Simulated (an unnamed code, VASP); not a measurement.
## Two plane-wave programs on BaZrO3

Contents of INCAR:

```
SYSTEM = BaZrO3
PREC = Accurate
ENCUT = 520
EDIFF = 1E-6
ISMEAR = 0
SIGMA = 0.05
LREAL = .False.
LASPH = .True.
NELM = 150
ALGO = Normal
ISIF = 2
LWAVE = .False.
LCHARG = .False.
MAGMOM = 0 0 0 0 0 0 0 0 0 0 0 0 0 0 0
LORBIT = 11
LSORBIT = .True.
GGA_COMPAT = .False.
LORBMOM = .True.
LMAXMIX = 4
GGA = PE
NBANDS = 55
```

KPOINTS

```
regular mesh
0
Gamma
  6 6 6
  0 0 0
```

File POSCAR:

```
BaZrO3
1.0
    4.2271748875      0.0000000000      0.0000000000
    0.0000000000      4.2271748875      0.0000000000
    0.0000000000      0.0000000000      4.2271748875
Ba Zr O
1 1 3
Direct
    0.0000000000      0.0000000000      0.0000000000
    0.5000000000      0.5000000000      0.5000000000
    0.0000000000      0.5000000000      0.5000000000
    0.5000000000      0.5000000000      0.0000000000
    0.5000000000      0.0000000000      0.5047312923
```

Input for the unnamed code:

```yaml
crystal:
  lattice:
    - [4.2271748875, 0.0, 0.0]
    - [0.0, 4.2271748875, 0.0]
    - [0.0, 0.0, 4.2271748875]
  atoms:
    - { symbol: Ba, position: [0.0, 0.0, 0.0] }
    - { symbol: Zr, position: [0.5, 0.5, 0.5] }
    - { symbol: O, position: [0.0, 0.5, 0.5] }
    - { symbol: O, position: [0.5, 0.5, 0.0] }
    - { symbol: O, position: [0.5, 0.0, 0.5047312923] }
basis:
  ecutwfc: 420
  ecutrho_ratio: 4
kpoints:
  mp_grid: { grid: [6, 6, 6] }
hamiltonian:
  xc: pbe
scf:
  occupations: { method: gaussian, width: 0.05 }
output:
  forces: true
  stress: true
  eigenvalues: true
  populations: true
  write_density: true
  write_potential: true
  elf: true
  volumetric_format: npy
magnetization:
  noncollinear: true
  spin_orbit: true
```

Alike in both runs: task single point; functional PBE; k mesh 6 × 6 × 6; occupations gaussian, width 0.05 eV; non-collinear spin, spin-orbit coupling.

```csv
,VASP,unnamed code
version,VASP 6.6.1,unnamed code
potentials or method,"VASP PAW PBE potentials, release 64 (Ba_sv, Zr_sv, O)","plane waves, PAW"
plane-wave cutoff (eV),520,420
valence electrons in the cell,40,40
```

```csv
,VASP,unnamed code,unnamed code less VASP
pressure (GPa),0.9,0.0,-0.93
rms of the force components (eV/Å),0.023,0.022,-0.0004
```

Atom by atom the forces differ by 0.001 eV/Å (rms over components). The functional is the same, so the differences come from potentials, cutoffs and numerics.

Time and hardware:

- unnamed code: 49 s of wall time on 4 threads of an Arm Neoverse N1, started by `dft run input.yaml --threads 4 --pin off --max-ram 7168MiB --backend cpu --events-out ev --progress --plain --runs-dir out`.

Each time is that of a single run on a host shared with other jobs, which can slow it. A run may also have computed things that aren't shown. The unnamed code was a development build. These times show the scale of the cost.
